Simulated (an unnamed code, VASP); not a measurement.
# One calculation of Cd3SnO, two programs

```
Cd Sn O
1.0
     3.14395    0.00000    0.00000
     0.00000    3.14395    0.00000
     0.00000    0.00000   10.59363
Cd Sn O
3 1 1
Direct
  0.00000 0.00000 0.19645
  0.50000 0.50000 0.98080
  0.50000 0.50000 0.41734
  0.00000 0.00000 0.71000
  0.00000 0.00000 0.50708
```

Alike in both runs: task relaxation of cell and atoms; functional PBE; k mesh 10 × 10 × 4; occupations gaussian, width 0.1 eV; no spin polarisation.

|  | VASP | unnamed code |
| --- | --- | --- |
| version | VASP 6.6.1 | unnamed code |
| potentials or method | VASP PAW PBE potentials, release 64 (Cd, Sn_d, O) | scalar-relativistic, plane waves, PAW |
| plane-wave cutoff (eV) | 600 | 420 |
| valence electrons in the cell | 56 | 80 |

|  | VASP | unnamed code | unnamed code less VASP |
| --- | --- | --- | --- |
| gap on the k mesh at the Fermi level, each at its own relaxed structure (eV) | none | none | - |
| relaxed volume (Å³/atom) | 20.93 | 20.90 | -0.033 |
| relaxed length of the cell vector where the two differ most in proportion (Å) | 10.452 | 10.506 | +0.0543 |

A gap of «none» marks a metal or a gap that the smearing closes. VASP's potentials hold 56 valence electrons a cell and the unnamed code's 80, so a difference there can come from the potentials and not from the codes.

Cost of the runs:

|  | VASP | unnamed code |
| --- | --- | --- |
| wall time | not given | 162 s |
| run on | 1 core | 1 thread |
| processor | Intel Xeon 6975P-C | Intel Xeon Platinum 8259CL (Skylake/Cascade Lake) |
| launch command | `mpirun -np 1 vasp_std > vasp.out` | `dft run input.yaml --threads 1 --pin off --max-ram 2560MiB --backend cpu --events-out ev --progress --plain --runs-dir out` |

Each run was timed once on a host shared with other jobs, which can slow it. The unnamed code's time covers its whole relaxation, of 6 steps. The unnamed code was a development build. These times show the scale of the cost.
